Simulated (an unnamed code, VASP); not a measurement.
As: VASP beside the unnamed code

File INCAR:

```
  PREC = Accurate
  ENCUT = 500
  EDIFF = 1E-6
  ISMEAR = 1
  SIGMA = 0.03
  LREAL = F
  LASPH = T
  NELM = 120
  ALGO = Normal
  ISIF = 2
  LWAVE = F
  LCHARG = F
  NBANDS = 12
  GGA_COMPAT = F
```

The input KPOINTS:

```
regular mesh
0
Gamma
  10 10 10
```

The input POSCAR:

```
As
1.0
    1.8799878575      1.0854114956      3.3276505507
   -1.8799878575      1.0854114956      3.3276505507
    0.0000000000     -2.1708229912      3.3276505507
As
2
Direct
    0.7695128170      0.7695128170      0.7695128170
    0.2304871830      0.2304871830      0.2304871830
```

Input for the unnamed code:

```yaml
crystal:
  lattice:
    - [1.8799878575, 1.0854114956, 3.3276505507]
    - [-1.8799878575, 1.0854114956, 3.3276505507]
    - [0.0, -2.1708229912, 3.3276505507]
  atoms:
    - { symbol: As, position: [0.769512817, 0.769512817, 0.769512817] }
    - { symbol: As, position: [0.230487183, 0.230487183, 0.230487183] }
hamiltonian:
  xc: lda
  pseudopotentials:
    kind: paw
    paw:
      As: "pseudopotentials/As.paw"
basis:
  ecutwfc: 420
  fft_grid_basis: typed
kpoints:
  mp_grid: { grid: [10, 10, 10], shift: [0, 0, 0] }
magnetization:
  spin_polarized: false
scf:
  occupations: { method: methfessel_paxton, width: 0.03 }
  lower_state_search: "off"
output:
  stress: true
```

Alike in both runs: task single point; functional LDA; k mesh 10 × 10 × 10; occupations methfessel-paxton of order 1, width 0.03 eV; no spin polarisation.

```csv
,VASP,unnamed code
version,VASP 6.6.1,unnamed code
potentials or method,"VASP PAW LDA potentials, release 64 (As), cutoff 500 eV","plane waves (420 eV) with PAW, scalar-relativistic"
valence electrons in the cell,10,30
```

|  | VASP | unnamed code | unnamed code less VASP |
| --- | --- | --- | --- |
| pressure (GPa) | 0.5 | 0.0 | -0.46 |
| traceless stress, the component that is largest in VASP (GPa) | -0.19 | -0.08 | +0.114 |

LDA's correlation is that of Perdew and Zunger in VASP and of Perdew and Wang (1992) in the unnamed code. VASP's potentials hold 10 valence electrons a cell and the unnamed code's 30, so a difference there can come from the potentials and not from the codes.

How long it took:

|  | VASP | unnamed code |
| --- | --- | --- |
| wall time | not given | 2 s |
| run on | 1 core | 2 threads |
| processor | Intel Xeon 8259CL | Arm Neoverse V1 |
| launch command | `mpirun -np 1 vasp_std > vasp.out` | `dft run input.yaml --threads 2 --pin off --max-ram 5120MiB --backend cpu --events-out ev --progress --plain --runs-dir out` |

Each time is that of a single run on a shared host, so it is rough. A time includes anything else that the run computed. The unnamed code was a development build. These times show the scale of the cost.
